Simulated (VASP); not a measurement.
# Mg5SiN2 (I-4m2) in VASP: a series of runs

Runs on Mg5SiN2. Level: PBE. Tasks: single point.

Program: VASP 6.6.1. These are calculated values, not measurements. Logs are shortened: lines on timing, memory, paths and dates and some standing lists are left out, and cuts for length are marked.

### 1 The cell of the first run

The structure is tetragonal, space group I-4m2 (No. 119). Conventional cell: a = 3.945 Å, b = 3.945 Å, c = 16.895 Å, α = 90.00°, β = 90.00°, γ = 90.00°. Mg (site symmetry 2mm) has 2 N at 2.40 Å and 2 Si at 2.48 Å and 5 Mg at 2.73 to 2.87 Å within 3.2 Å. Mg (site symmetry 2mm) has 2 N at 2.09 Å and 4 Mg at 2.87 Å and 2 Si at 2.94 Å within 3.0 Å. Within 3.2 Å of Mg (site symmetry -4m2) lie 4 N at 2.39 Å and 2 Mg at 2.73 Å. Within 3.3 Å of Si (site symmetry -4m2) lie 8 Mg at 2.48 to 2.94 Å. Within 2.8 Å of N (site symmetry 2mm) lie 6 Mg at 2.09 to 2.40 Å.

### 2 Single point, PBE, collinear spin, ferromagnetic start (atoms taken out)

The input, INCAR:

```
SYSTEM = Mg5SiN2
ALGO = Normal
EDIFF = 1E-6
ENCUT = 600
GGA = PE
GGA_COMPAT = .FALSE.
ISIF = 2
ISMEAR = 0
ISPIN = 2
LASPH = .TRUE.
LCHARG = .FALSE.
LORBIT = 11
LREAL = .FALSE.
LWAVE = .FALSE.
MAGMOM = 0 0 0 0 0 0 1 1
NBANDS = 26
NELM = 200
PREC = Accurate
SIGMA = 0.1
```

The input, KPOINTS:

```
k-points
0
G
  6 6 6
  0 0 0
```

The input, POSCAR:

```
Mg5SiN2
1.0
   -1.9723360015      1.9723360015      8.4475078144
    1.9723360015     -1.9723360015      8.4475078144
    1.9723360015      1.9723360015     -8.4475078144
Mg Si N
5 1 2
Direct
    0.4114389293      0.9114389293      0.5000000000
    0.8706912573      0.3706912573      0.5000000000
    0.0885610707      0.5885610707      0.5000000000
    0.6293087427      0.1293087427      0.5000000000
    0.2500000000      0.7500000000      0.5000000000
    0.0000000000      0.0000000000      0.0000000000
    0.3299928463      0.3299928463      0.0000000000
    0.6700071537      0.6700071537      0.0000000000
```

Potentials or basis: VASP PAW PBE potentials, release 64 (Mg, Si, N).

On the command line:

```sh
cat potpaw_PBE.64/Mg/POTCAR potpaw_PBE.64/Si/POTCAR potpaw_PBE.64/N/POTCAR > POTCAR
mpirun -np 1 vasp_std > vasp.out
```

OUTCAR:

```text
SYSTEM = Mg5SiN2
   EDIFF = 1E-6
   ENCUT = 600
   GGA = PE
   ISIF = 2
   ISMEAR = 0
   ISPIN = 2
   LASPH = .TRUE.
   LORBIT = 11
   LREAL = .FALSE.
   NELM = 200
   PREC = Accurate

 ion  position               nearest neighbor table
   1  0.411  0.911  0.500-   7 2.40   7 2.40   6 2.48   6 2.48   5 2.73   2 2.87   2 2.87   2 2.87
                             2 2.87
   2  0.871  0.371  0.500-   7 2.09   7 2.09   1 2.87   1 2.87   1 2.87   1 2.87   6 2.94   6 2.94
                             5 3.46   5 3.46   5 3.46   5 3.46
   3  0.089  0.589  0.500-   8 2.40   8 2.40   6 2.48   6 2.48   5 2.73   4 2.87   4 2.87   4 2.87
                             4 2.87
   4  0.629  0.129  0.500-   8 2.09   8 2.09   3 2.87   3 2.87   3 2.87   3 2.87   6 2.94   6 2.94
                             5 3.46   5 3.46   5 3.46   5 3.46
   5  0.250  0.750  0.500-   7 2.39   8 2.39   7 2.39   8 2.39   3 2.73   1 2.73   2 3.46   2 3.46
                             4 3.46   4 3.46   2 3.46   4 3.46   2 3.46   4 3.46
   6  0.000  0.000  0.000-   3 2.48   1 2.48   3 2.48   1 2.48   4 2.94   4 2.94   2 2.94   2 2.94

   7  0.330  0.330  0.000-   2 2.09   2 2.09   5 2.39   5 2.39   1 2.40   1 2.40
   8  0.670  0.670  0.000-   4 2.09   4 2.09   5 2.39   5 2.39   3 2.40   3 2.40

  LATTYP: Found a body centered tetragonal cell.
 ALAT       =     3.9446720030
 C/A-ratio  =     4.2829963089

  Lattice vectors:

 A1 = (  -1.9723360015,   1.9723360015,   8.4475078144)
 A2 = (   1.9723360015,  -1.9723360015,   8.4475078144)
 A3 = (   1.9723360015,   1.9723360015,  -8.4475078144)

Analysis of symmetry for initial positions (statically):
=====================================================================
 Subroutine PRICEL returns:
 Original cell was already a primitive cell.

 Routine SETGRP: Setting up the symmetry group for a
 body centered tetragonal supercell.

 Subroutine GETGRP returns: Found  8 space group operations
 (whereof  8 operations were pure point group operations)
 out of a pool of 16 trial point group operations.

The static configuration has the point symmetry D_2d.

Analysis of symmetry for dynamics (positions and initial velocities):
=====================================================================
 Subroutine PRICEL returns:
 Original cell was already a primitive cell.

 Routine SETGRP: Setting up the symmetry group for a
 body centered tetragonal supercell.

 Subroutine GETGRP returns: Found  8 space group operations
 (whereof  8 operations were pure point group operations)
 out of a pool of 16 trial point group operations.

The dynamic configuration has the point symmetry D_2d.

Analysis of structural, dynamic, and magnetic symmetry:
=====================================================================
 Subroutine PRICEL returns:
[... 170 lines left out ...]

 E-fermi :   4.1063     XC(G=0):  -9.2377

 val. band max:        4.0929594069   @ k =  -0.1667   0.1667   0.0000
 cond. band min:       4.1375239930   @ k =   0.1667   0.1667  -0.0000
 fundamental gap:      0.0445645861
 Fermi energy:         4.1063342323

 spin component 1

 k-point     1 :       0.0000    0.0000    0.0000
  band No.  band energies     occupation
      1     -10.0301      1.00000
      2      -9.7113      1.00000
      3      -4.8511      1.00000
      4      -0.8799      1.00000
      5       0.1258      1.00000
      6       0.8224      1.00000
[... 637 lines left out ...]
     23      11.2295      0.00000
     24      11.2609      0.00000

 [... further k-points ...]

 spin component 2

 k-point     1 :       0.0000    0.0000    0.0000
  band No.  band energies     occupation
      1     -10.0301      1.00000
      2      -9.7113      1.00000
      3      -4.8511      1.00000
      4      -0.8799      1.00000
      5       0.1258      1.00000
      6       0.8223      1.00000
[... 637 lines left out ...]
     23      11.2295      0.00000
     24      11.2610      0.00000

 [... further k-points ...]

 [bands above 24 left out]

------------------------ aborting loop because EDIFF is reached ----------------------------------------

  FORCE on cell =-STRESS in cart. coord.  units (eV):
  Direction    XX          YY          ZZ          XY          YZ          ZX
  --------------------------------------------------------------------------------------
  -------------------------------------------------------------------------------------
  Total       -0.5124517     -0.5124517     -0.1570713      0.0000000     -0.0000000      0.0000000
  in kB       -6.2461601     -6.2461601     -1.9145074      0.0000000     -0.0000000      0.0000000
  external PRESSURE =      -4.8022759 kB  Pullay stress =       0.0000000 kB

 VOLUME and BASIS-vectors are now :
 -----------------------------------------------------------------------------
  energy-cutoff  :      600.00
  volume of cell :      131.45
      direct lattice vectors                 reciprocal lattice vectors
    -1.972336001  1.972336001  8.447507814     0.000000000  0.253506502  0.059189054
     1.972336001 -1.972336001  8.447507814     0.253506502  0.000000000  0.059189054
     1.972336001  1.972336001 -8.447507814     0.253506502  0.253506502  0.000000000

 POSITION                                       TOTAL-FORCE (eV/Angst)
 -----------------------------------------------------------------------------------
      1.97234      0.00000      6.95127        -0.000000      0.000000      0.009633
      0.00000      1.97234      6.26283         0.000000     -0.000000     -0.021595
      1.97234      0.00000      1.49624        -0.000000      0.000000     -0.009633
      0.00000      1.97234      2.18467         0.000000     -0.000000      0.021595
      1.97234      0.00000      4.22375         0.000000     -0.000000     -0.000000
      0.00000      0.00000      0.00000         0.000000     -0.000000     -0.000000
      0.00000      0.00000      5.57523         0.000000     -0.000000      0.018805
      0.00000      0.00000     11.31978         0.000000     -0.000000     -0.018805
 -----------------------------------------------------------------------------------
    total drift:                                0.000000     -0.000000      0.000000

  FREE ENERGIE OF THE ION-ELECTRON SYSTEM (eV)
  ---------------------------------------------------
  free  energy   TOTEN  =       -31.0448871205 eV

  energy  without entropy=      -31.0364226631  energy(sigma->0) =      -31.04065489

 total charge

# of ion       s       p       d       tot
------------------------------------------
    1        0.202   0.173   0.038   0.412
    2        0.183   0.160   0.046   0.388
    3        0.202   0.173   0.038   0.412
    4        0.183   0.160   0.046   0.388
    5        0.157   0.119   0.030   0.306
    6        0.781   0.986   0.000   1.768
    7        1.244   2.340   0.000   3.583
    8        1.244   2.340   0.000   3.583
--------------------------------------------------
tot          4.195   6.450   0.196  10.841

 magnetization (x)

# of ion       s       p       d       tot
------------------------------------------
    1       -0.000   0.000   0.000   0.000
    2        0.000   0.000   0.000   0.000
    3       -0.000   0.000   0.000   0.000
    4        0.000   0.000   0.000   0.000
    5        0.000   0.000   0.000   0.000
    6        0.000   0.000   0.000   0.000
    7        0.000  -0.000   0.000  -0.000
    8        0.000  -0.000   0.000  -0.000
--------------------------------------------------
tot          0.000  -0.000   0.000   0.000
```

OSZICAR:

```text
N       E                     dE             d eps       ncg     rms          rms(c)
DAV:   1     0.718800850753E+02    0.71880E+02   -0.93670E+03  3120   0.805E+02
DAV:   2    -0.259422651814E+02   -0.97822E+02   -0.90529E+02  3914   0.147E+02
DAV:   3    -0.365123527164E+02   -0.10570E+02   -0.10442E+02  3988   0.470E+01
DAV:   4    -0.366385777905E+02   -0.12623E+00   -0.12612E+00  3746   0.559E+00
DAV:   5    -0.366394959353E+02   -0.91814E-03   -0.91805E-03  4022   0.505E-01    0.140E+01
DAV:   6    -0.315510225948E+02    0.50885E+01   -0.23097E+01  3834   0.230E+01    0.667E+00
DAV:   7    -0.310831194165E+02    0.46790E+00   -0.23846E+00  3592   0.786E+00    0.315E+00
DAV:   8    -0.310555525580E+02    0.27567E-01   -0.40415E-01  3660   0.302E+00    0.141E+00
DAV:   9    -0.310445858058E+02    0.10967E-01   -0.36918E-02  3858   0.107E+00    0.410E-01
DAV:  10    -0.310442260037E+02    0.35980E-03   -0.63849E-03  3814   0.545E-01    0.205E-01
DAV:  11    -0.310447908973E+02   -0.56489E-03   -0.10535E-03  3496   0.196E-01    0.121E-01
DAV:  12    -0.310448640351E+02   -0.73138E-04   -0.51120E-04  3688   0.112E-01    0.303E-02
DAV:  13    -0.310448872906E+02   -0.23255E-04   -0.59528E-05  3406   0.483E-02    0.189E-02
DAV:  14    -0.310448871205E+02    0.17009E-06   -0.70666E-06  3910   0.130E-02
   1 F= -.31044887E+02 E0= -.31040655E+02  d E =-.846446E-02  mag=    -0.0002
```

Wall time 14 min (1 thread of Oxide Virtual Turin-like, shared host); peak memory 1 GiB.

Results:

- Free energy: -31.0449 eV
- Pressure: -0.5 GPa
- Largest force: 0.022 eV/Å
- Band gap on the k mesh: zero (filled and empty bands overlap)
- Net moment: 0.00 μB per cell
- Valence electrons inside the program's atomic spheres: Mg 0.41, 0.39, 0.31 (each value once); Si 1.77; N 3.58

Forces in eV/Å, atoms in the order of the input:
```
Mg   0.000  0.000  0.010
Mg   0.000  0.000 -0.022
Mg   0.000  0.000 -0.010
Mg   0.000  0.000  0.022
Mg   0.000  0.000  0.000
Si   0.000  0.000  0.000
N    0.000  0.000  0.019
N    0.000  0.000 -0.019
```

Stress tensor (GPa, compression positive):
```
-0.62  0.00  0.00
 0.00 -0.62  0.00
 0.00  0.00 -0.19
```

Levels at points of the mesh, in eV from the Fermi level:
Spin up:
```csv
k point,band 9,band 10,band 11,band 12,band 13,band 14,band 15,band 16
"(0.00, 0.00, 0.00)",-2.95,-1.61,-1.33,-0.17,-0.17,0.75,2.49,2.79
"(0.50, 0.00, 0.00)",-2.77,-2.57,-1.88,0.25,0.59,1.72,2.20,3.17
"(0.50, 0.50, 0.00)",-3.14,-2.82,-2.71,-2.52,-0.07,1.35,1.83,2.04
"(0.50, 0.50, 0.50)",-2.89,-2.69,-0.72,-0.20,-0.20,0.84,2.63,3.12
```
Spin down:
```csv
k point,band 10,band 11,band 12,band 13,band 14,band 15
"(0.00, 0.00, 0.00)",-1.61,-1.33,-0.17,-0.17,0.75,2.49
"(0.50, 0.00, 0.00)",-2.57,-1.88,0.25,0.59,1.72,2.20
"(0.50, 0.50, 0.00)",-2.82,-2.71,-2.52,-0.06,1.35,1.84
"(0.50, 0.50, 0.50)",-2.69,-0.72,-0.20,-0.20,0.84,2.63
```

Caveat: the cell differs from its parent crystal (atoms taken out); semilocal functionals underestimate gaps, and a narrow one can read as zero.

[end of part 1 of 2]

The gap in the log of VASP goes by the Fermi energy; the results here count the filled bands.